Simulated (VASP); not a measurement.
## CaO: single point with r2SCAN

The system is CaO.

```xyz
2
Lattice="0.0000 2.3545 2.3545 2.3545 0.0000 2.3545 2.3545 2.3545 0.0000" Properties=species:S:1:pos:R:3 pbc="T T T"
Ca    0.0000    0.0000    0.0000
O     2.3545    2.3545    2.3545
```

* Program: VASP 6.6.1
* Task: single point
* Functional: r2SCAN
* Potentials or basis: VASP PAW PBE potentials, release 64 (Ca_sv, O_h)
* Cutoff: 1480 eV
* k mesh: 10 × 10 × 10
* Occupations: fermi-dirac, width 0.05 eV
* Spin: no spin polarisation

```yaml
Pressure: 8.4 GPa
Band_gap_on_the_k_mesh: 4.17 eV (least direct gap 4.52 eV)
```

Levels at points of the mesh, in eV from the valence-band top:
| k point | band 5 | band 6 | band 7 | band 8 | band 9 | band 10 | band 11 | band 12 |
| --- | --- | --- | --- | --- | --- | --- | --- | --- |
| (0.00, 0.00, 0.00) | -16.59 | 0.00 | 0.00 | 0.00 | 5.97 | 7.01 | 7.01 | 7.01 |
| (0.50, 0.00, 0.00) | -15.01 | -2.75 | -1.33 | -1.33 | 8.00 | 9.39 | 9.39 | 9.72 |
| (0.50, 0.50, 0.00) | -16.38 | -1.25 | -0.36 | -0.36 | 4.17 | 9.24 | 9.99 | 10.66 |

Wall time 6.4 min on 1 thread of Intel(R) Xeon(R) Platinum 8259CL CPU @ 2.50GHz (Skylake/Cascade Lake) (shared host), peak memory 0.35 GiB.

Caveat: the cell stands under pressure; the PAW data sets were made with another functional, which shifts forces and pressure a little. A k mesh can miss the band edges.
